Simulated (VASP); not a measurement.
# Tb4WO (I4/mmm) in VASP: relaxation of cell and atoms with PBE

Aim: the relaxation of cell and atoms of Tb4WO with PBE.

All numbers are computed with VASP 6.6.1; they aren't measurements. Logs are shortened: lines on timing, memory, paths and dates and some standing lists are left out, and cuts for length are marked.

## (1) The cell of the first run

The structure is tetragonal, space group I4/mmm (No. 139). The conventional cell has a = 5.384 Å, b = 5.384 Å, c = 11.127 Å, α = 90.00°, β = 90.00°, γ = 90.00°. Tb (site symmetry -4m2) has 8 Tb at 2.84 to 3.81 Å and 4 W at 3.87 Å and 4 O at 3.87 Å within 3.9 Å. Within 2.5 Å of Tb (site symmetry 4mm) lie 1 O at 1.88 Å. Within 4.8 Å of W (site symmetry 4/mmm) lie 18 Tb at 3.69 to 4.25 Å and 4 O at 3.81 Å. O (site symmetry 4/mmm) has 2 Tb at 1.88 Å within 2.5 Å.

The cell was generated, and may not be a known phase.

## (2) Relaxation of cell and atoms, PBE

File INCAR:

```
SYSTEM = Tb4WO
PREC = Accurate
ENCUT = 600
EDIFF = 1E-7
ISMEAR = 0
SIGMA = 0.2
LREAL = .False.
LASPH = .True.
NELM = 200
ALGO = Normal
ISIF = 3
LWAVE = .False.
LCHARG = .False.
GGA = PE
IBRION = 2
NSW = 36
EDIFFG = -0.08
GGA_COMPAT = .False.
NELMIN = 4
LMAXMIX = 6
```

File KPOINTS:

```
regular mesh
0
Gamma
  4 4 4
  0 0 0
```

File POSCAR:

```
Tb4WO
1.0
   -2.6920839700      2.6920839700      5.5634547200
    2.6920839700     -2.6920839700      5.5634547200
    2.6920839700      2.6920839700     -5.5634547200
Tb W O
4 1 1
Direct
    0.7500000000      0.2500000000      0.5000000000
    0.2500000000      0.7500000000      0.5000000000
    0.3312213200      0.3312213200      0.0000000000
    0.6687786800      0.6687786800      0.0000000000
    0.0000000000      0.0000000000      0.0000000000
    0.5000000000      0.5000000000      0.0000000000
```

Potentials or basis: VASP PAW PBE potentials, release 64 (Tb_3, W_sv, O), 4f in core.

On the command line:

```bash
> cat potpaw_PBE.64/Tb_3/POTCAR potpaw_PBE.64/W_sv/POTCAR potpaw_PBE.64/O/POTCAR > POTCAR
> mpirun -np 1 vasp_std > vasp.out
```

OUTCAR:

```text
SYSTEM = Tb4WO
   PREC = Accurate
   ENCUT = 600
   EDIFF = 1E-7
   ISMEAR = 0
   LREAL = .False.
   LASPH = .True.
   NELM = 200
   ISIF = 3
   GGA = PE
   IBRION = 2
   NSW = 36
   EDIFFG = -0.08
   NELMIN = 4

 ion  position               nearest neighbor table
   1  0.750  0.250  0.500-   3 2.84   4 2.84   3 2.84   4 2.84   2 3.81   2 3.81   2 3.81   2 3.81

   2  0.250  0.750  0.500-   3 2.84   4 2.84   3 2.84   4 2.84   1 3.81   1 3.81   1 3.81   1 3.81

   3  0.331  0.331  0.000-   6 1.88   2 2.84   1 2.84   2 2.84   1 2.84   4 3.76
   4  0.669  0.669  0.000-   6 1.88   1 2.84   2 2.84   1 2.84   2 2.84   3 3.76
   5  0.000  0.000  0.000-
   6  0.500  0.500  0.000-   3 1.88   4 1.88

  LATTYP: Found a body centered tetragonal cell.
 ALAT       =     5.3841679400
 C/A-ratio  =     2.0665977666

  Lattice vectors:

 A1 = (  -2.6920839700,   2.6920839700,   5.5634547200)
 A2 = (   2.6920839700,  -2.6920839700,   5.5634547200)
 A3 = (   2.6920839700,   2.6920839700,  -5.5634547200)

Analysis of symmetry for initial positions (statically):
=====================================================================
 Subroutine PRICEL returns:
 Original cell was already a primitive cell.

 Routine SETGRP: Setting up the symmetry group for a
 body centered tetragonal supercell.

 Subroutine GETGRP returns: Found 16 space group operations
 (whereof 16 operations were pure point group operations)
 out of a pool of 16 trial point group operations.

The static configuration has the point symmetry D_4h.

Analysis of symmetry for dynamics (positions and initial velocities):
=====================================================================
 Subroutine PRICEL returns:
 Original cell was already a primitive cell.

 Routine SETGRP: Setting up the symmetry group for a
 body centered tetragonal supercell.

 Subroutine GETGRP returns: Found 16 space group operations
 (whereof 16 operations were pure point group operations)
 out of a pool of 16 trial point group operations.

The dynamic configuration has the point symmetry D_4h.

 Subroutine INISYM returns: Found 16 space group operations
 (whereof 16 operations are pure point group operations),
 and found     1 'primitive' translations

----------------------------------------------------------------------------------------

                                     Primitive cell

  volume of cell :     161.2805

  direct lattice vectors                    reciprocal lattice vectors
    -2.692083970  2.692083970  5.563454720     0.000000000  0.185729719  0.089872215
     2.692083970 -2.692083970  5.563454720     0.185729719  0.000000000  0.089872215
     2.692083970  2.692083970 -5.563454720     0.185729719  0.185729719  0.000000000

  length of vectors
     6.741413845  6.741413845  6.741413845     0.206331151  0.206331151  0.262661488

  position of ions in fractional coordinates (direct lattice)
     0.750000000  0.250000000  0.500000000
     0.250000000  0.750000000  0.500000000
     0.331221320  0.331221320  0.000000000
     0.668778680  0.668778680  0.000000000
     0.000000000  0.000000000  0.000000000
     0.500000000  0.500000000  0.000000000

  ion indices of the primitive-cell ions
   primitive index   ion index
                 1           1
                 2           2
                 3           3
                 4           4
                 5           5
                 6           6

----------------------------------------------------------------------------------------

 KPOINTS: regular mesh

Automatic generation of k-mesh.
 Grid dimensions read from file:
 generate k-points for:    4    4    4

 Generating k-lattice:

  Cartesian coordinates                     Fractional coordinates (reciprocal lattice)
     0.000000000  0.046432430  0.022468054     0.250000000  0.000000000  0.000000000
     0.046432430  0.000000000  0.022468054     0.000000000  0.250000000  0.000000000
     0.046432430  0.046432430  0.000000000     0.000000000  0.000000000  0.250000000

  Length of vectors
     0.051582788  0.051582788  0.065665372

  Shift w.r.t. Gamma in fractional coordinates (k-lattice)
     0.000000000  0.000000000  0.000000000

 Subroutine IBZKPT returns following result:
 ===========================================

 Found     13 irreducible k-points:

 Following reciprocal coordinates:
            Coordinates               Weight
  0.000000  0.000000  0.000000      1.000000
  0.250000 -0.000000  0.000000      8.000000
  0.500000 -0.000000  0.000000      4.000000
  0.250000  0.250000  0.000000      8.000000
  0.500000  0.250000  0.000000     16.000000
 -0.250000  0.250000  0.000000      4.000000
  0.500000  0.500000  0.000000      2.000000
  0.250000  0.250000  0.250000      2.000000
 -0.250000  0.250000  0.250000      4.000000
  0.500000  0.500000  0.250000      4.000000
 -0.250000  0.500000  0.250000      8.000000
 -0.250000 -0.250000  0.250000      2.000000
  0.500000  0.500000  0.500000      1.000000
   k-points           NKPTS =     13   k-points in BZ     NKDIM =     13   number of bands    NBANDS=     33
   number of dos      NEDOS =    301   number of ions     NIONS =      6
   total plane-waves  NPLWV = 157464
   dimension x,y,z NGX =    54 NGY =   54 NGZ =   54
   dimension x,y,z NGXF=   108 NGYF=  108 NGZF=  108
   ions per type =               4   1   1
   NGX,Y,Z   is equivalent  to a cutoff of  13.32, 13.32, 13.32 a.u.
   NGXF,Y,Z  is equivalent  to a cutoff of  26.63, 26.63, 26.63 a.u.
 SYSTEM =  Tb4WO
   PREC   = accura    normal or accurate (medium, high low for compatibility)
   ISTART =      0    job   : 0-new  1-cont  2-samecut
   ICHARG =      2    charge: 1-file 2-atom 10-const
   ISPIN  =      1    spin polarized calculation?
   LNONCOLLINEAR =      F non collinear calculations
   LSORBIT =      F    spin-orbit coupling
   LASPH  =      T    aspherical Exc in radial PAW
   ENCUT  =  600.0 eV  44.10 Ry    6.64 a.u.  13.46 13.46 13.46*2*pi/ulx,y,z
   NELM   =    200;   NELMIN=  4; NELMDL= -5     # of ELM steps
   EDIFF  = 0.1E-06   stopping-criterion for ELM
   LREAL  =      F    real-space projection
   EDIFFG = -.8E-01   stopping-criterion for IOM
   NSW    =     36    number of steps for IOM
   IBRION =      2    ionic relax: 0-MD 1-quasi-New 2-CG
   NFREE  =      1    steps in history (QN), initial steepest desc. (CG)
   ISIF   =      3    stress and relaxation
   ISYM   =      2    0-nonsym 1-usesym 2-fastsym
   POTIM  = 0.5000    time-step for ionic-motion
   TEBEG  =    0.0;   TEEND  =   0.0 temperature during run
   PSTRESS=    0.0 pullay stress
   NELECT =      56.0000    total number of electrons
   NUPDOWN=      -1.0000    fix difference up-down
   EMIN   =  10.00;   EMAX   =-10.00  energy-range for DOS
   EFERMI =   0.00;   METHOD = LEGACY
   ISMEAR =     0;   SIGMA  =   0.20  broadening in eV -4-tet -1-fermi 0-gaus
   EFERMI_NEDOS =   21; number of points for ismear=-14 and -15
   IALGO  =     38    algorithm
   IMIX   =      4    mixing-type and parameters
     AMIX     =   0.40;   BMIX     =  1.00
     AMIX_MAG =   1.60;   BMIX_MAG =  1.00
  volume/ion in A,a.u.               =      26.88       181.40
  Fermi-wavevector in a.u.,A,eV,Ry     =   1.150651  2.174415 18.014080  1.323998
  Thomas-Fermi vector in A             =   2.287313
   LORBIT       =      0    0 simple, 1 ext, 2 COOP (PROOUT), +10 PAW based schemes
   GGA     = PE    functional components
   LHFCALC =     F    Hartree Fock is set to
   AEXX    =    0.0000 exact exchange contribution
   IVDW    =     0    specifies the selected vdW correction
   LEPSILON=     F    determine dielectric tensor
   LRPA    =     F    only Hartree local field effects (RPA)
 conjugate gradient relaxation of ions
 non-spin polarized calculation
 Gauss-broadening in eV      SIGMA  =   0.20
  energy-cutoff  :      600.00
  volume of cell :      161.28
 maximum number of plane-waves:      5408
 NGX is ok and might be reduce to    54
   NGX = 27   NGY = 27   NGZ = 27

--------------------------------------- Ionic step        1  -------------------------------------------

 number of electron      56.0000002 magnetization

 Free energy of the ion-electron system (eV)
  ---------------------------------------------------
  ext. energy  EPLUGINS =         0.00000000
  ---------------------------------------------------
  free energy    TOTEN  =       -28.42306181 eV

  energy without entropy =      -28.24343226  energy(sigma->0) =      -28.33324703

 E-fermi :   3.2451     XC(G=0):  -9.8622

 val. band max:        3.2259686740   @ k =   0.0000   0.0000   0.0000
 cond. band min:       3.2559001814   @ k =   0.5000   0.5000   0.2500
 fundamental gap:      0.0299315075
 Fermi energy:         3.2450544352

 k-point     1 :       0.0000    0.0000    0.0000
  band No.  band energies     occupation
      1     -71.1641      2.00000
      2     -35.2968      2.00000
      3     -35.2968      2.00000
      4     -35.1544      2.00000
      5     -20.6386      2.00000
      6     -20.6386      2.00000
[... 570 lines left out ...]
  FREE ENERGIE OF THE ION-ELECTRON SYSTEM (eV)
  ---------------------------------------------------
  free  energy   TOTEN  =       -29.2712887213 eV

  energy  without entropy=      -29.0115320667  energy(sigma->0) =      -29.14141039

[... ionic steps 4 to 12 ...]

--------------------------------------- Ionic step       13  -------------------------------------------

 number of electron      55.9999999 magnetization

------------------------ aborting loop because EDIFF is reached ----------------------------------------

  FORCE on cell =-STRESS in cart. coord.  units (eV):
  Direction    XX          YY          ZZ          XY          YZ          ZX
  --------------------------------------------------------------------------------------
  -------------------------------------------------------------------------------------
  Total       -0.4622733     -0.4622733     -0.0140972      0.0000000      0.0000000      0.0000000
  in kB       -3.7941835     -3.7941835     -0.1157048      0.0000000      0.0000000      0.0000000
  external PRESSURE =      -2.5680239 kB  Pullay stress =       0.0000000 kB
[... 65 lines left out ...]
  energy  without entropy=      -31.2554768289  energy(sigma->0) =      -31.38140765

--------------------------------------- Ionic step       15  -------------------------------------------

 number of electron      55.9999999 magnetization

 Free energy of the ion-electron system (eV)
  ---------------------------------------------------
  ext. energy  EPLUGINS =         0.00000000
  ---------------------------------------------------
  free energy    TOTEN  =       -31.50885031 eV

  energy without entropy =      -31.25678149  energy(sigma->0) =      -31.38281590

 E-fermi :   2.2790     XC(G=0):  -9.0593

 val. band max:        2.2766294321   @ k =   0.5000   0.2500   0.0000
 cond. band min:       2.2887682865   @ k =  -0.2500  -0.2500   0.2500
 fundamental gap:      0.0121388544
 Fermi energy:         2.2789752203

 k-point     1 :       0.0000    0.0000    0.0000
  band No.  band energies     occupation
      1     -71.6193      2.00000
      2     -35.8332      2.00000
      3     -35.8332      2.00000
      4     -35.6706      2.00000
      5     -21.2021      2.00000
      6     -21.2021      2.00000
[... 490 lines left out ...]
  FREE ENERGIE OF THE ION-ELECTRON SYSTEM (eV)
  ---------------------------------------------------
  free  energy   TOTEN  =       -31.5088503103 eV

  energy  without entropy=      -31.2567814860  energy(sigma->0) =      -31.38281590

 reached required accuracy - stopping structural energy minimisation
```

Run time: 38 min. Hardware: 1 thread of AMD EPYC 7R43 (Zen 3), shared host; peak memory 0.5 GiB.

What came out:

```yaml
Free_energy: -31.5089 eV
Relaxed_volume: 32.36 Å³/atom
Relaxed_cell: a = 6.567 Å, b = 6.567 Å, c = 6.567 Å, α = 121.91°, β = 121.91°, γ = 86.73°
Space_group_after_relaxing_to_0.1_Å: I4/mmm (No. 139)
Energy_gained_by_relaxing: 514.3 meV/atom
Ionic_steps: 15
Pressure_after_relaxing: -0.1 GPa
Largest_force_after_relaxing: 0.044 eV/Å
Band_gap_on_the_k_mesh: zero (bands 28 and 29 overlap by 0.49 eV)
```

Forces on the atoms (eV/Å):
```
Tb   0.000  0.000  0.000
Tb   0.000  0.000  0.000
Tb   0.000  0.000 -0.044
Tb   0.000  0.000  0.044
W    0.000  0.000  0.000
O    0.000  0.000  0.000
```

Step by step:
```csv
step,energy change (eV),largest force (eV/Å),pressure (GPa),volume (Å³)
1,0.0000,2.3868,8.75,161.28
2,-0.7924,1.6049,-2.13,197.99
3,-0.8482,1.0692,-0.47,188.74
4,-1.8038,0.4891,-1.91,206.75
5,-2.0659,1.6994,-2.42,219.77
6,-2.4393,2.1429,-1.45,212.04
7,-2.7455,3.5057,2.82,192.58
8,-2.8441,2.7056,2.57,191.16
9,-2.9305,1.1398,2.26,188.10
10,-2.9870,0.9084,1.72,189.51
11,-3.0778,0.3087,0.23,193.72
12,-3.0836,0.1397,-0.21,195.07
13,-3.0836,0.1227,-0.26,195.21
14,-3.0843,0.1028,-0.22,194.94
15,-3.0858,0.0435,-0.14,194.17
```

Final structure:
```
Tb W O
1.0
    -3.18855    3.18855    4.77450
     3.18855   -3.18855    4.77450
     3.18855    3.18855   -4.77450
Tb W O
4 1 1
Direct
  0.75000 0.25000 0.50000
  0.25000 0.75000 0.50000
  0.29218 0.29218 0.00000
  0.70782 0.70782 0.00000
  0.00000 0.00000 0.00000
  0.50000 0.50000 0.00000
```

Levels at points of the mesh, in eV from the Fermi level:
```csv
k point,band 26,band 27,band 28,band 29,band 30,band 31
"(0.00, 0.00, 0.00)",-0.53,-0.43,-0.33,-0.22,0.12,0.12
"(0.50, 0.00, 0.00)",-0.37,-0.22,-0.02,-0.01,0.42,0.70
"(0.50, 0.50, 0.00)",-0.20,-0.19,-0.06,0.55,0.81,1.07
"(0.50, 0.50, 0.50)",-1.15,-0.65,-0.21,-0.12,0.30,0.45
```

Caveat: the volume moved by over 15 % at a fixed basis, so the end points are rough; spin-orbit coupling is left out, which moves the levels of the heavy elements; the 4f electrons are frozen in the core, so they carry no moment and show no levels; the run has no spin polarisation; the relaxation stopped at a loose force limit of 0.08 eV/Å, so its end isn't a converged minimum. With open d or f shells a metallic result of PBE can be an artefact of self-interaction; +U or a hybrid may open a gap.
